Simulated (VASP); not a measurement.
# VN2 (I4/mcm) in VASP: further runs, part 2 of 2

VASP 6.6.1. Earlier steps stand in the parts before.

## Step 4: Single point, PBEsol (strain -0.050 along x and y, +0.000 along z)

File INCAR:

```
SYSTEM = VN2
  PREC = Accurate
  ENCUT = 520
  EDIFF = 1E-6
  ISMEAR = 0
  SIGMA = 0.15
  LREAL = .FALSE.
  LASPH = .TRUE.
  NELM = 100
  ALGO = Normal
  ISIF = 2
  LWAVE = .FALSE.
  LCHARG = .FALSE.
  GGA = PS
  NBANDS = 32
```

File KPOINTS:

```
regular mesh
0
G
  16 16 16
  0 0 0
```

File POSCAR:

```
VN2
1.0
   -2.0238064750      2.0238064750      2.4552814615
    2.0238064750     -2.0238064750      2.4552814615
    2.0238064750      2.0238064750     -2.4552814615
V N
2 4
Direct
    0.2500000000      0.2500000000      0.0000000000
    0.7500000000      0.7500000000      0.0000000000
    0.1142608421      0.6142608421      0.7285216842
    0.6142608421      0.8857391579      0.5000000000
    0.8857391579      0.3857391579      0.2714783159
    0.3857391579      0.1142608421      0.5000000000
```

Potentials or basis: VASP PAW PBE potentials, release 64 (V_sv, N).

The run is started by

```
$ cat potpaw_PBE.64/V_sv/POTCAR potpaw_PBE.64/N/POTCAR > POTCAR
$ mpirun -np 1 vasp_std > vasp.out
```

OUTCAR:

```text
SYSTEM = VN2
   PREC = Accurate
   ENCUT = 520
   EDIFF = 1E-6
   ISMEAR = 0
   LREAL = .FALSE.
   LASPH = .TRUE.
   NELM = 100
   ISIF = 2
   GGA = PS

 ion  position               nearest neighbor table
   1  0.250  0.250  0.000-   5 2.04   3 2.04   6 2.04   6 2.04   4 2.04   4 2.04   3 2.04   5 2.04
                             2 2.46   2 2.46   2 2.86   2 2.86   2 2.86   2 2.86
   2  0.750  0.750  0.000-   5 2.04   3 2.04   4 2.04   4 2.04   6 2.04   6 2.04   3 2.04   5 2.04
                             1 2.46   1 2.46   1 2.86   1 2.86   1 2.86   1 2.86
   3  0.114  0.614  0.729-   5 1.31   1 2.04   2 2.04   2 2.04   1 2.04
   4  0.614  0.886  0.500-   6 1.31   2 2.04   1 2.04   2 2.04   1 2.04
   5  0.886  0.386  0.271-   3 1.31   2 2.04   1 2.04   2 2.04   1 2.04
   6  0.386  0.114  0.500-   4 1.31   1 2.04   2 2.04   1 2.04   2 2.04

  LATTYP: Found a body centered tetragonal cell.
 ALAT       =     4.0476129500
 C/A-ratio  =     1.2131997263

  Lattice vectors:

 A1 = (  -2.0238064750,   2.0238064750,   2.4552814615)
 A2 = (   2.0238064750,  -2.0238064750,   2.4552814615)
 A3 = (   2.0238064750,   2.0238064750,  -2.4552814615)

Analysis of symmetry for initial positions (statically):
=====================================================================
 Subroutine PRICEL returns:
 Original cell was already a primitive cell.

 Routine SETGRP: Setting up the symmetry group for a
 body centered tetragonal supercell.

 Subroutine GETGRP returns: Found 16 space group operations
 (whereof  8 operations were pure point group operations)
 out of a pool of 16 trial point group operations.

The static configuration has the point symmetry C_4h.
 The point group associated with its full space group is D_4h.

Analysis of symmetry for dynamics (positions and initial velocities):
=====================================================================
 Subroutine PRICEL returns:
 Original cell was already a primitive cell.

 Routine SETGRP: Setting up the symmetry group for a
 body centered tetragonal supercell.

 Subroutine GETGRP returns: Found 16 space group operations
 (whereof  8 operations were pure point group operations)
 out of a pool of 16 trial point group operations.

The dynamic configuration has the point symmetry C_4h.
 The point group associated with its full space group is D_4h.

 Subroutine INISYM returns: Found 16 space group operations
 (whereof  8 operations are pure point group operations),
 and found     1 'primitive' translations

----------------------------------------------------------------------------------------

                                     Primitive cell

  volume of cell :      40.2253

  direct lattice vectors                    reciprocal lattice vectors
    -2.023806475  2.023806475  2.455281461     0.000000000  0.247059196  0.203642641
     2.023806475 -2.023806475  2.455281461     0.247059196  0.000000000  0.203642641
     2.023806475  2.023806475 -2.455281461     0.247059196  0.247059196  0.000000000

  length of vectors
     3.770940513  3.770940513  3.770940513     0.320169598  0.320169598  0.349394465

  position of ions in fractional coordinates (direct lattice)
     0.250000000  0.250000000  0.000000000
     0.750000000  0.750000000  0.000000000
     0.114260842  0.614260842  0.728521684
     0.614260842  0.885739158  0.500000000
[... 34 lines left out ...]
 ===========================================

 Found    349 irreducible k-points:

 Following reciprocal coordinates:
            Coordinates               Weight
  0.000000  0.000000  0.000000      1.000000
  0.062500 -0.000000  0.000000      8.000000
  0.125000 -0.000000  0.000000      8.000000
  0.187500 -0.000000  0.000000      8.000000
  0.250000 -0.000000  0.000000      8.000000
  0.312500 -0.000000  0.000000      8.000000
[... 16 lines left out ...]
 -0.125000  0.062500 -0.000000     16.000000
 -0.062500  0.062500  0.000000      4.000000
 [... further k-points ...]
   k-points           NKPTS =    349   k-points in BZ     NKDIM =    349   number of bands    NBANDS=     32
   number of dos      NEDOS =    301   number of ions     NIONS =      6
   total plane-waves  NPLWV =  21952
   dimension x,y,z NGX =    28 NGY =   28 NGZ =   28
   dimension x,y,z NGXF=    56 NGYF=   56 NGZF=   56
   ions per type =               2   4
   NGX,Y,Z   is equivalent  to a cutoff of  12.34, 12.34, 12.34 a.u.
   NGXF,Y,Z  is equivalent  to a cutoff of  24.69, 24.69, 24.69 a.u.
 SYSTEM =  VN2
   PREC   = accura    normal or accurate (medium, high low for compatibility)
   ISTART =      0    job   : 0-new  1-cont  2-samecut
   ICHARG =      2    charge: 1-file 2-atom 10-const
   ISPIN  =      1    spin polarized calculation?
   LNONCOLLINEAR =      F non collinear calculations
   LSORBIT =      F    spin-orbit coupling
   LASPH  =      T    aspherical Exc in radial PAW
   ENCUT  =  520.0 eV  38.22 Ry    6.18 a.u.   7.01  7.01  7.01*2*pi/ulx,y,z
   NELM   =    100;   NELMIN=  2; NELMDL= -5     # of ELM steps
   EDIFF  = 0.1E-05   stopping-criterion for ELM
   LREAL  =      F    real-space projection
   EDIFFG = 0.1E-04   stopping-criterion for IOM
   NSW    =      0    number of steps for IOM
   IBRION =     -1    ionic relax: 0-MD 1-quasi-New 2-CG
   NFREE  =      0    steps in history (QN), initial steepest desc. (CG)
   ISIF   =      2    stress and relaxation
   ISYM   =      2    0-nonsym 1-usesym 2-fastsym
   POTIM  = 0.5000    time-step for ionic-motion
   TEBEG  =    0.0;   TEEND  =   0.0 temperature during run
   PSTRESS=    0.0 pullay stress
   NELECT =      46.0000    total number of electrons
   NUPDOWN=      -1.0000    fix difference up-down
   EMIN   =  10.00;   EMAX   =-10.00  energy-range for DOS
   EFERMI =   0.00;   METHOD = LEGACY
   ISMEAR =     0;   SIGMA  =   0.15  broadening in eV -4-tet -1-fermi 0-gaus
   EFERMI_NEDOS =   21; number of points for ismear=-14 and -15
   IALGO  =     38    algorithm
   IMIX   =      4    mixing-type and parameters
     AMIX     =   0.40;   BMIX     =  1.00
     AMIX_MAG =   1.60;   BMIX_MAG =  1.00
  volume/ion in A,a.u.               =       6.70        45.24
  Fermi-wavevector in a.u.,A,eV,Ry     =   1.711963  3.235141 39.876188  2.930817
  Thomas-Fermi vector in A             =   2.789980
   LORBIT       =      0    0 simple, 1 ext, 2 COOP (PROOUT), +10 PAW based schemes
   GGA     = PS    functional components
   LHFCALC =     F    Hartree Fock is set to
   AEXX    =    0.0000 exact exchange contribution
   IVDW    =     0    specifies the selected vdW correction
   LEPSILON=     F    determine dielectric tensor
   LRPA    =     F    only Hartree local field effects (RPA)
 non-spin polarized calculation
 Gauss-broadening in eV      SIGMA  =   0.15
  energy-cutoff  :      520.00
  volume of cell :       40.23
 maximum number of plane-waves:      1110
   NGX = 15   NGY = 15   NGZ = 15

 number of electron      45.9999989 magnetization

 Free energy of the ion-electron system (eV)
  ---------------------------------------------------
  ext. energy  EPLUGINS =         0.00000000
  ---------------------------------------------------
  free energy    TOTEN  =       -56.20185683 eV

  energy without entropy =      -56.17915065  energy(sigma->0) =      -56.19050374

 E-fermi :  13.7537     XC(G=0): -14.6818

 val. band max:       13.7516681585   @ k =  -0.3750   0.4375   0.1875
 cond. band min:      13.7555208094   @ k =  -0.1875   0.3750   0.1875
 fundamental gap:      0.0038526509
 Fermi energy:        13.7537174885

 k-point     1 :       0.0000    0.0000    0.0000
  band No.  band energies     occupation
      1     -51.6402      2.00000
      2     -51.4059      2.00000
      3     -26.0133      2.00000
      4     -25.6639      2.00000
      5     -25.6639      2.00000
      6     -25.5632      2.00000
[... 829 lines left out ...]
     31      16.8363      0.00000
     32      18.8878      0.00000

 [... further k-points ...]
[... 5 lines left out ...]
  --------------------------------------------------------------------------------------
  -------------------------------------------------------------------------------------
  Total       15.5923937     15.5923937      6.6129107      0.0000000      0.0000000      0.0000000
  in kB      621.0465271    621.0465271    263.3928626      0.0000000      0.0000000      0.0000000
  external PRESSURE =     501.8286390 kB  Pullay stress =       0.0000000 kB

 VOLUME and BASIS-vectors are now :
 -----------------------------------------------------------------------------
  energy-cutoff  :      520.00
  volume of cell :       40.23
      direct lattice vectors                 reciprocal lattice vectors
    -2.023806475  2.023806475  2.455281461     0.000000000  0.247059196  0.203642641
     2.023806475 -2.023806475  2.455281461     0.247059196  0.000000000  0.203642641
     2.023806475  2.023806475 -2.455281461     0.247059196  0.247059196  0.000000000

 POSITION                                       TOTAL-FORCE (eV/Angst)
 -----------------------------------------------------------------------------------
      0.00000      0.00000      1.22764        -0.000000      0.000000      0.000000
      0.00000      0.00000      3.68292        -0.000000      0.000000      0.000000
      2.48629      0.46248      0.00000         1.011434      1.011434      0.000000
      1.56132      0.46248      2.45528        -1.011434      1.011434      0.000000
     -0.46248      1.56132      2.45528        -1.011434     -1.011434     -0.000000
      0.46248      1.56132      0.00000         1.011434     -1.011434      0.000000
 -----------------------------------------------------------------------------------
    total drift:                               -0.000000     -0.000000      0.000000

  FREE ENERGIE OF THE ION-ELECTRON SYSTEM (eV)
  ---------------------------------------------------
  free  energy   TOTEN  =       -56.2018568344 eV

  energy  without entropy=      -56.1791506537  energy(sigma->0) =      -56.19050374
```

Run time: 4.8 min. Hardware: 1 thread of Intel Xeon 6975P-C, shared host; peak memory 0.44 GiB.

Results:

- Free energy: -56.2019 eV
- Pressure: 50.2 GPa
- Largest force: 1.430 eV/Å
- Band gap on the k mesh: zero (band 23 reaches 14.00 eV, above the bottom of band 24 at 13.44 eV)

Forces on the atoms (eV/Å):
```
V    0.000  0.000  0.000
V    0.000  0.000  0.000
N    1.011  1.011  0.000
N   -1.011  1.011  0.000
N   -1.011 -1.011  0.000
N    1.011 -1.011  0.000
```

Levels at points of the mesh, in eV from the Fermi level:
| k point | band 20 | band 21 | band 22 | band 23 | band 24 | band 25 | band 26 | band 27 |
| --- | --- | --- | --- | --- | --- | --- | --- | --- |
| (0.00, 0.00, 0.00) | -3.55 | -2.95 | -2.95 | -2.70 | 0.89 | 0.89 | 1.09 | 1.47 |
| (0.50, 0.00, 0.00) | -3.84 | -3.82 | -3.82 | 0.25 | 0.25 | 0.99 | 0.99 | 1.13 |
| (0.50, 0.50, 0.00) | -5.58 | -3.30 | -3.04 | -1.32 | 0.38 | 0.74 | 1.48 | 2.21 |
| (0.50, 0.50, 0.50) | -2.92 | -2.92 | -0.83 | -0.20 | 0.03 | 0.13 | 0.40 | 2.26 |

Caveat: the cell differs from its parent crystal (strain -0.050 along x and y, +0.000 along z); the PAW data sets were made with another functional, which shifts forces and pressure a little; the run has no spin polarisation.

## Step 5: Summary

| cell | gap on the mesh (eV) | pressure (GPa) | largest force (eV/Å) |
| --- | --- | --- | --- |
| a = 3.692 Å, angles 113.5, 113.5, 101.6°, 6 atoms | none | 78.9 | 1.51 |
| a = 3.731 Å, angles 114.3, 114.3, 100.2°, 6 atoms | none | 63.5 | 1.47 |
| a = 3.771 Å, angles 115.1, 115.1, 98.7°, 6 atoms | none | 50.2 | 1.43 |

Alike in all rows: task single point; level PBEsol; potentials or basis VASP PAW PBE potentials, release 64 (V_sv, N); no spin polarisation; k mesh 16 × 16 × 16; cutoff (eV) 520; smearing gaussian 0.15 eV.

Caveats: the PAW data sets were made with another functional, which shifts forces and pressure a little; the run has no spin polarisation.

Absolute energies hang on the potentials; compare differences alone.
